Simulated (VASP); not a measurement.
# SbAs in VASP: a series of runs

SbAs is run at these levels: PBE+D3(BJ); tasks: single point.

All numbers are computed with VASP 6.6.1; they aren't measurements. Logs are shortened: lines on timing, memory, paths and dates and some standing lists are left out, and cuts for length are marked.

## (1) The cell of the first run

The cell holds a slab with vacuum, 2 atoms: a = 4.015 Å, b = 4.015 Å, c = 28.000 Å, α = 90.00°, β = 90.00°, γ = 120.00°.

## (2) Single point, PBE+D3(BJ)

The input, INCAR:

```
  PREC = Accurate
  ENCUT = 400
  EDIFF = 1E-6
  ISMEAR = 0
  SIGMA = 0.02
  LREAL = False
  LASPH = True
  NELM = 120
  ALGO = Normal
  ISIF = 2
  LWAVE = False
  LCHARG = False
  LDIPOL = True
  IDIPOL = 3
  DIPOL = 0.5 0.5 0.500
  GGA = PE
  IVDW = 12
  NBANDS = 12
  GGA_COMPAT = False
  NELMDL = -8
```

The input, KPOINTS:

```
Automatic mesh
0
Gamma
  9 9 1
```

The input, POSCAR:

```
SbAs
1.0
    4.0150000000      0.0000000000      0.0000000000
   -2.0075000000      3.4770919962      0.0000000000
    0.0000000000      0.0000000000     28.0000000000
As Sb
1 1
Direct
    0.3333333333      0.6666666667      0.5348928571
    0.6666666667      0.3333333333      0.4651071429
```

Potentials or basis: VASP PAW PBE potentials, release 64 (As, Sb).

Launch:

```bash
> cat potpaw_PBE.64/As/POTCAR potpaw_PBE.64/Sb/POTCAR > POTCAR
> mpirun -np 1 vasp_std > vasp.out
```

OUTCAR:

```text
PREC = Accurate
   ENCUT = 400
   EDIFF = 1E-6
   ISMEAR = 0
   LREAL = False
   LASPH = True
   NELM = 120
   ISIF = 2
   GGA = PE
   IVDW = 12
   NELMDL = -8
 IVDW          = 12

 ion  position               nearest neighbor table
   1  0.333  0.667  0.535-   2 3.03   2 3.03   2 3.03
   2  0.667  0.333  0.465-   1 3.03   1 3.03   1 3.03

  LATTYP: Found a hexagonal cell.
 ALAT       =     4.0150000000
 C/A-ratio  =     6.9738480697

  Lattice vectors:

 A1 = (   4.0150000000,   0.0000000000,   0.0000000000)
 A2 = (  -2.0075000000,   3.4770919962,   0.0000000000)
 A3 = (   0.0000000000,   0.0000000000,  28.0000000000)

Analysis of symmetry for initial positions (statically):
=====================================================================
 Subroutine PRICEL returns:
 Original cell was already a primitive cell.

 Routine SETGRP: Setting up the symmetry group for a
 hexagonal supercell.

 Subroutine GETGRP returns: Found  6 space group operations
 (whereof  6 operations were pure point group operations)
 out of a pool of 24 trial point group operations.

The static configuration has the point symmetry C_3v.

Analysis of symmetry for dynamics (positions and initial velocities):
=====================================================================
 Subroutine PRICEL returns:
 Original cell was already a primitive cell.

 Routine SETGRP: Setting up the symmetry group for a
 hexagonal supercell.

 Subroutine GETGRP returns: Found  6 space group operations
 (whereof  6 operations were pure point group operations)
 out of a pool of 24 trial point group operations.

The dynamic configuration has the point symmetry C_3v.

 Subroutine INISYM returns: Found  6 space group operations
 (whereof  6 operations are pure point group operations),
 and found     1 'primitive' translations

----------------------------------------------------------------------------------------

                                     Primitive cell

  volume of cell :     390.8947

  direct lattice vectors                    reciprocal lattice vectors
     4.015000000  0.000000000  0.000000000     0.249066002  0.143798324  0.000000000
    -2.007500000  3.477091996  0.000000000     0.000000000  0.287596647  0.000000000
     0.000000000  0.000000000 28.000000000     0.000000000  0.000000000  0.035714286

  length of vectors
     4.015000000  4.015000000 28.000000000     0.287596647  0.287596647  0.035714286

  position of ions in fractional coordinates (direct lattice)
     0.333333333  0.666666667  0.534892857
     0.666666667  0.333333333  0.465107143

  ion indices of the primitive-cell ions
   primitive index   ion index
                 1           1
                 2           2

----------------------------------------------------------------------------------------

 KPOINTS: Automatic mesh

Automatic generation of k-mesh.
 Grid dimensions read from file:
 generate k-points for:    9    9    1

 Generating k-lattice:

  Cartesian coordinates                     Fractional coordinates (reciprocal lattice)
     0.027674000  0.015977592  0.000000000     0.111111111 -0.000000000  0.000000000
     0.000000000  0.031955183  0.000000000     0.000000000  0.111111111  0.000000000
     0.000000000  0.000000000  0.035714286     0.000000000  0.000000000  1.000000000

  Length of vectors
     0.031955183  0.031955183  0.035714286

  Shift w.r.t. Gamma in fractional coordinates (k-lattice)
     0.000000000  0.000000000  0.000000000

 Subroutine IBZKPT returns following result:
 ===========================================

 Found     12 irreducible k-points:

 Following reciprocal coordinates:
            Coordinates               Weight
  0.000000  0.000000  0.000000      1.000000
  0.111111 -0.000000  0.000000      6.000000
  0.222222 -0.000000  0.000000      6.000000
  0.333333 -0.000000  0.000000      6.000000
  0.444444 -0.000000  0.000000      6.000000
  0.111111  0.111111  0.000000      6.000000
  0.222222  0.111111  0.000000     12.000000
  0.333333  0.111111  0.000000     12.000000
  0.444444  0.111111  0.000000      6.000000
  0.222222  0.222222  0.000000      6.000000
  0.333333  0.222222  0.000000     12.000000
  0.333333  0.333333  0.000000      2.000000
   k-points           NKPTS =     12   k-points in BZ     NKDIM =     12   number of bands    NBANDS=     12
   number of dos      NEDOS =    301   number of ions     NIONS =      2
   total plane-waves  NPLWV = 150528
   dimension x,y,z NGX =    28 NGY =   28 NGZ =  192
   dimension x,y,z NGXF=    56 NGYF=   56 NGZF=  384
   ions per type =               1   1
   NGX,Y,Z   is equivalent  to a cutoff of  11.59, 11.59, 11.40 a.u.
   NGXF,Y,Z  is equivalent  to a cutoff of  23.19, 23.19, 22.80 a.u.
 SYSTEM =  unknown system
   PREC   = accura    normal or accurate (medium, high low for compatibility)
   ISTART =      0    job   : 0-new  1-cont  2-samecut
   ICHARG =      2    charge: 1-file 2-atom 10-const
[... 31 lines left out ...]
   GGA     = PE    functional components
   LHFCALC =     F    Hartree Fock is set to
   AEXX    =    0.0000 exact exchange contribution
   IVDW    =    12    specifies the selected vdW correction
   LEPSILON=     F    determine dielectric tensor
   LRPA    =     F    only Hartree local field effects (RPA)
 non-spin polarized calculation
 Gauss-broadening in eV      SIGMA  =   0.02
  energy-cutoff  :      400.00
  volume of cell :      390.89
 maximum number of plane-waves:      7195
 NGX is ok and might be reduce to    28
   NGX = 13   NGY = 13   NGZ = 91

 dipolmoment           0.000000      0.000000     -0.000011 electrons x Angstroem

 number of electron      10.0000000 magnetization

 dipolmoment           0.000000      0.000000      0.035006 electrons x Angstroem

 Free energy of the ion-electron system (eV)
  ---------------------------------------------------
  ext. energy  EPLUGINS =         0.00000000
  ---------------------------------------------------
  free energy    TOTEN  =        -7.74271874 eV

  energy without entropy =       -7.74271874  energy(sigma->0) =       -7.74271874

 E-fermi :  -2.5072     XC(G=0):  -1.9276

 val. band max:       -2.5857163522   @ k =   0.0000   0.0000   0.0000
 cond. band min:      -2.4286532814   @ k =   0.3333   0.3333   0.0000
 fundamental gap:      0.1570630707
 Fermi energy:        -2.5072437144

 k-point     1 :       0.0000    0.0000    0.0000
  band No.  band energies     occupation
      1     -14.1797      2.00000
      2     -10.9272      2.00000
      3      -4.5359      2.00000
      4      -2.5857      2.00000
      5      -2.5857      2.00000
      6      -1.6438      0.00000
      7      -0.5038      0.00000
      8      -0.5038      0.00000
      9       0.8081      0.00000
     10       1.3081      0.00000
     11       1.4036      0.00000
     12       1.8992      0.00000

 k-point     2 :       0.1111   -0.0000    0.0000
  band No.  band energies     occupation
      1     -14.0704      2.00000
      2     -10.8957      2.00000
      3      -4.4740      2.00000
      4      -3.5594      2.00000
      5      -2.8108      2.00000
      6      -1.2542      0.00000
      7      -0.7592      0.00000
      8      -0.4319      0.00000
      9       1.0016      0.00000
     10       1.4785      0.00000
     11       1.5670      0.00000
     12       2.0616      0.00000

 k-point     3 :       0.2222   -0.0000    0.0000
  band No.  band energies     occupation
      1     -13.7580      2.00000
      2     -10.8452      2.00000
      3      -4.8375      2.00000
      4      -4.3522      2.00000
      5      -3.2588      2.00000
      6      -2.0119      0.00000
      7      -0.4207      0.00000
      8      -0.3957      0.00000
      9       1.4181      0.00000
     10       1.8299      0.00000
     11       2.0197      0.00000
     12       2.4650      0.00000
[... 106 lines left out ...]
 k-point    11 :       0.3333    0.2222    0.0000
  band No.  band energies     occupation
      1     -12.7011      2.00000
      2     -11.1052      2.00000
      3      -5.8422      2.00000
      4      -5.2089      2.00000
      5      -4.7347      2.00000
      6      -2.1394      0.00000
      7      -1.2022      0.00000
      8      -0.4749      0.00000
      9       3.0528      0.00000
     10       3.6142      0.00000
     11       3.9269      0.00000
     12       4.1559      0.00000

 k-point    12 :       0.3333    0.3333    0.0000
  band No.  band energies     occupation
      1     -12.5544      2.00000
      2     -11.1717      2.00000
      3      -5.8633      2.00000
      4      -5.2529      2.00000
      5      -4.9538      2.00000
      6      -2.4287      0.00000
      7      -1.0272      0.00000
      8      -0.5104      0.00000
      9       3.3402      0.00000
     10       4.0530      0.00000
     11       4.5012      0.00000
     12       4.6986      0.00000

------------------------ aborting loop because EDIFF is reached ----------------------------------------

 vacuum level on the upper side and lower side of the slab       (xc-potential included)         0.215        -0.229

 Edisp (eV)   -0.40566

 E8    (eV) :    -0.1941

  FORCE on cell =-STRESS in cart. coord.  units (eV):
  Direction    XX          YY          ZZ          XY          YZ          ZX
  --------------------------------------------------------------------------------------
  -------------------------------------------------------------------------------------
  Total      -2.74093    -2.74093    -6.31710     0.00000     0.00000    -0.00000
  in kB     -11.23439   -11.23439   -25.89216     0.00000     0.00000    -0.00000
  external pressure =      -16.12 kB  Pullay stress =        0.00 kB

 VOLUME and BASIS-vectors are now :
 -----------------------------------------------------------------------------
  energy-cutoff  :      400.00
  volume of cell :      390.89
      direct lattice vectors                 reciprocal lattice vectors
     4.015000000  0.000000000  0.000000000     0.249066002  0.143798324  0.000000000
    -2.007500000  3.477091996  0.000000000     0.000000000  0.287596647  0.000000000
     0.000000000  0.000000000 28.000000000     0.000000000  0.000000000  0.035714286

 POSITION                                       TOTAL-FORCE (eV/Angst)
 -----------------------------------------------------------------------------------
     -0.00000      2.31806     14.97700        -0.000000      0.000000     -3.229865
      2.00750      1.15903     13.02300         0.000000     -0.000000      3.229865
 -----------------------------------------------------------------------------------
    total drift:                                0.000000     -0.000000     -0.000275

  FREE ENERGIE OF THE ION-ELECTRON SYSTEM (eV)
  ---------------------------------------------------
  free  energy   TOTEN  =        -8.1483806272 eV

  energy  without entropy=       -8.1483806271  energy(sigma->0) =       -8.14838063

 vacuum level on the upper side and lower side of the slab         1.575         1.122
```

Wall time 98 s (1 thread of Intel Xeon (Emerald Rapids), shared host); peak memory 0.4 GiB.

Results:

- Free energy: -8.1484 eV
- Largest force: 3.230 eV/Å
- Band gap on the k mesh: 0.16 eV (least direct gap 0.94 eV)
- Dispersion energy per atom: -0.203 eV

Forces on the atoms (eV/Å):
```
As   0.000  0.000 -3.230
Sb   0.000  0.000  3.230
```

Levels at points of the mesh, in eV from the valence-band top:
```
           k point  band 3  band 4  band 5  band 6  band 7  band 8
(0.00, 0.00, 0.00)   -1.95    0.00    0.00    0.94    2.08    2.08
```

Caveat: semilocal functionals underestimate gaps, and a narrow one can read as zero; spin-orbit coupling is left out, which moves the levels of the heavy elements.

## (3) Single point, PBE+D3(BJ)

This run uses another cell than the first one.

The input, INCAR:

```
PREC = Accurate
ENCUT = 400
EDIFF = 1E-6
ISMEAR = 0
SIGMA = 0.02
LREAL = False
LASPH = True
NELM = 120
ALGO = Normal
ISIF = 2
LWAVE = False
LCHARG = False
LDIPOL = True
IDIPOL = 3
DIPOL = 0.5 0.5 0.500
GGA = PE
IVDW = 12
NBANDS = 12
GGA_COMPAT = False
NELMDL = -8
```

The input, KPOINTS:

```
regular mesh
0
Gamma
  9 9 1
```

The input, POSCAR:

```
SbAs
1.0
    3.8300000000      0.0000000000      0.0000000000
   -1.9150000000      3.3168772965      0.0000000000
    0.0000000000      0.0000000000     28.0000000000
As Sb
1 1
Direct
    0.3333333333      0.6666666667      0.5116250000
    0.6666666667      0.3333333333      0.4883750000
```

Potentials or basis: VASP PAW PBE potentials, release 64 (As, Sb).

Launch:

```bash
> cat potpaw_PBE.64/As/POTCAR potpaw_PBE.64/Sb/POTCAR > POTCAR
> mpirun -np 1 vasp_std > vasp.out
```

Run time: 78 s. Hardware: 1 thread of Intel Xeon 8481C, shared host; peak memory 0.39 GiB.

Results (log left out):

| Quantity | Value |
| --- | --- |
| Free energy | -5.7132 eV |
| Largest force | 5.342 eV/Å |
| Band gap on the k mesh | zero (bands 5 and 6 overlap by 0.94 eV) |
| Dispersion energy per atom | -0.233 eV |

Forces in eV/Å, atoms in the order of the input:
```
As   0.000  0.000  5.342
Sb   0.000  0.000 -5.342
```

Levels at points of the mesh, in eV from the Fermi level:
| k point | band 1 | band 2 | band 3 | band 4 | band 5 | band 6 | band 7 | band 8 | band 9 | band 10 |
| --- | --- | --- | --- | --- | --- | --- | --- | --- | --- | --- |
| (0.00, 0.00, 0.00) | -15.83 | -6.01 | -3.57 | -3.57 | -1.58 | 0.86 | 1.63 | 1.63 | 3.56 | 3.89 |

Caveat: spin-orbit coupling is left out, which moves the levels of the heavy elements.

## (4) Single point, PBE+D3(BJ)

This run uses another cell than the first one.

The input, INCAR:

```
SYSTEM = SbAs
ALGO = Normal
DIPOL = 0.5 0.5 0.500
EDIFF = 1E-6
ENCUT = 400
GGA = PE
GGA_COMPAT = .False.
IDIPOL = 3
ISIF = 2
ISMEAR = 0
IVDW = 12
LASPH = .True.
LCHARG = .False.
LDIPOL = .True.
LREAL = .False.
LWAVE = .False.
NBANDS = 12
NELM = 120
NELMDL = -8
PREC = Accurate
SIGMA = 0.02
```

The input, KPOINTS:

```
k-points
0
Gamma
  9 9 1
  0 0 0
```

The input, POSCAR:

```
SbAs
1.0
    3.5850000000      0.0000000000      0.0000000000
   -1.7925000000      3.1047010726      0.0000000000
    0.0000000000      0.0000000000     28.0000000000
As Sb
1 1
Direct
    0.3333333333      0.6666666667      0.5406964286
    0.6666666667      0.3333333333      0.4593035714
```

Launch:

```bash
> cat potpaw_PBE.64/As/POTCAR potpaw_PBE.64/Sb/POTCAR > POTCAR
> mpirun -np 1 vasp_std > vasp.out
```

It took 71 s on 1 thread of Intel Xeon 8481C, shared host; peak memory 0.32 GiB.

Results (log left out):

| Item | Value |
| --- | --- |
| Free energy | -7.8867 eV |
| Largest force | 1.449 eV/Å |
| Band gap on the k mesh | zero (bands 5 and 6 overlap by 2.36 eV) |
| Dispersion energy per atom | -0.243 eV |

Forces in eV/Å, atoms in the order of the input:
```
As   0.000  0.000 -1.449
Sb   0.000  0.000  1.449
```

Levels at points of the mesh, in eV from the Fermi level:
```tsv
k point	band 1	band 2	band 3	band 4	band 5	band 6	band 7	band 8	band 9	band 10
(0.00, 0.00, 0.00)	-12.08	-9.27	-2.88	1.30	1.63	1.63	3.60	3.60	3.75	4.30
```

Caveat: spin-orbit coupling is left out, which moves the levels of the heavy elements.

## (5) Single point, PBE+D3(BJ)

The input, INCAR:

```
SYSTEM = SbAs
  PREC = Accurate
  ENCUT = 400
  EDIFF = 1E-6
  ISMEAR = 0
  SIGMA = 0.02
  LREAL = .FALSE.
  LASPH = .TRUE.
  NELM = 120
  ALGO = Normal
  ISIF = 2
  LWAVE = .FALSE.
  LCHARG = .FALSE.
  LDIPOL = .TRUE.
  IDIPOL = 3
  DIPOL = 0.5 0.5 0.500
  GGA = PE
  IVDW = 12
  NBANDS = 12
  GGA_COMPAT = .FALSE.
  NELMDL = -8
```

The input, KPOINTS:

```
regular mesh
0
G
  9 9 1
  0 0 0
```

The input, POSCAR:

```
SbAs
1.0
    4.0150000000      0.0000000000      0.0000000000
   -2.0075000000      3.4770919962      0.0000000000
    0.0000000000      0.0000000000     28.0000000000
As Sb
1 1
Direct
    0.3333333333      0.6666666667      0.5232500000
    0.6666666667      0.3333333333      0.4767500000
```

Launch:

```bash
> cat potpaw_PBE.64/As/POTCAR potpaw_PBE.64/Sb/POTCAR > POTCAR
> mpirun -np 1 vasp_std > vasp.out
```

Wall time 73 s (1 thread of Intel Xeon (Emerald Rapids), shared host); peak memory 0.4 GiB.

The run converged. Its results:

```yaml
Free_energy: -8.9320 eV
Largest_force: 1.643 eV/Å
Band_gap_on_the_k_mesh: 0.43 eV (least direct gap 0.45 eV)
Dispersion_energy_per_atom: -0.205 eV
```

Forces in eV/Å, atoms in the order of the input:
```
As   0.000  0.000  1.643
Sb   0.000  0.000 -1.643
```

Levels at points of the mesh, in eV from the valence-band top:
```
           k point  band 2  band 3  band 4  band 5  band 6  band 7  band 8  band 9
(0.00, 0.00, 0.00)   -6.33   -1.07   -1.07   -0.03    0.43    2.63    2.63    4.55
```

Caveat: semilocal functionals underestimate gaps, and a narrow one can read as zero; spin-orbit coupling is left out, which moves the levels of the heavy elements.

## (6) Single point, PBE+D3(BJ)

This run uses another cell than the first one.

The input, INCAR:

```
SYSTEM = SbAs
ALGO = Normal
DIPOL = 0.5 0.5 0.500
EDIFF = 1E-6
ENCUT = 400
GGA = PE
GGA_COMPAT = .False.
IDIPOL = 3
ISIF = 2
ISMEAR = 0
IVDW = 12
LASPH = .True.
LCHARG = .False.
LDIPOL = .True.
LREAL = .False.
LWAVE = .False.
NBANDS = 12
NELM = 120
NELMDL = -8
PREC = Accurate
SIGMA = 0.02
```

The input, KPOINTS:

```
k-points
0
Gamma
  9 9 1
  0 0 0
```

The input, POSCAR:

```
SbAs
1.0
    3.7080000000      0.0000000000      0.0000000000
   -1.8540000000      3.2112221972      0.0000000000
    0.0000000000      0.0000000000     28.0000000000
As Sb
1 1
Direct
    0.3333333333      0.6666666667      0.5406964286
    0.6666666667      0.3333333333      0.4593035714
```

Potentials or basis: VASP PAW PBE potentials, release 64 (As, Sb).

Launch:

```bash
> cat potpaw_PBE.64/As/POTCAR potpaw_PBE.64/Sb/POTCAR > POTCAR
> mpirun -np 1 vasp_std > vasp.out
```

It took 54 s on 1 thread of Intel Xeon 8481C, shared host; peak memory 0.32 GiB.

It converged, with:

```
Free energy                : -7.6349 eV
Largest force              : 2.104 eV/Å
Band gap on the k mesh     : zero (bands 5 and 6 overlap by 1.81 eV)
Dispersion energy per atom : -0.232 eV
```

Forces in eV/Å, atoms in the order of the input:
```
As   0.000  0.000 -2.104
Sb   0.000  0.000  2.104
```

Levels at points of the mesh, in eV from the Fermi level:
```
           k point  band 1  band 2  band 3  band 4  band 5  band 6  band 7  band 8  band 9  band 10
(0.00, 0.00, 0.00)  -11.70   -9.05   -2.63    1.23    1.26    1.26    3.07    3.07    3.68     4.23
```

Caveat: spin-orbit coupling is left out, which moves the levels of the heavy elements.

## (7) Summary

```csv
cell,gap on the mesh (eV),largest force (eV/Å)
"a = 4.015, b = 4.015, c = 28.000 Å, angles 90.0, 90.0, 120.0°, 2 atoms, atomic positions A",0.16,3.23
"a = 3.830, b = 3.830, c = 28.000 Å, angles 90.0, 90.0, 120.0°, 2 atoms, atomic positions B",none,5.34
"a = 3.585, b = 3.585, c = 28.000 Å, angles 90.0, 90.0, 120.0°, 2 atoms, atomic positions C",none,1.45
"a = 4.015, b = 4.015, c = 28.000 Å, angles 90.0, 90.0, 120.0°, 2 atoms, atomic positions D",0.43,1.64
"a = 3.708, b = 3.708, c = 28.000 Å, angles 90.0, 90.0, 120.0°, 2 atoms, atomic positions C",none,2.10
```

Alike in all rows: task single point; level PBE+D3(BJ); potentials or basis VASP PAW PBE potentials, release 64 (As, Sb); no spin polarisation; k mesh 9 × 9 × 1; cutoff (eV) 400; smearing gaussian 0.02 eV.

Caveats: spin-orbit coupling is left out, which moves the levels of the heavy elements; semilocal functionals underestimate gaps, and a narrow one can read as zero (at least some runs).

Total energies depend on the potentials used, so only differences within one code and one set of settings carry meaning.

The gap in the log of VASP goes by the Fermi energy; the results here count the filled bands.